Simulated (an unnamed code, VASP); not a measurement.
**Two plane-wave programs on CaBr**

```
CELL_PARAMETERS angstrom
3.91702 0.00000 0.00000
-1.95851 3.39224 0.00000
0.00000 0.00000 4.34103
ATOMIC_POSITIONS crystal
Ca 0.01474 0.02948 0.00000
Br 0.33333 0.66667 0.50000
```

Alike in both runs: task single point; functional PBE; k mesh 10 × 10 × 8; no spin polarisation.

```csv
,VASP,unnamed code
version,VASP 6.6.1,unnamed code
potentials or method,"VASP PAW PBE potentials, release 64 (Ca_sv, Br), cutoff 520 eV","plane waves, PAW"
occupations,"methfessel-paxton of order 1, width 0.1 eV",cold
valence electrons in the cell,17,17
```

```csv
,VASP,unnamed code,unnamed code less VASP
rms of the force components (eV/Å),0.061,0.059,-0.0017
```

Atom by atom the forces differ by 0.002 eV/Å (rms over components).
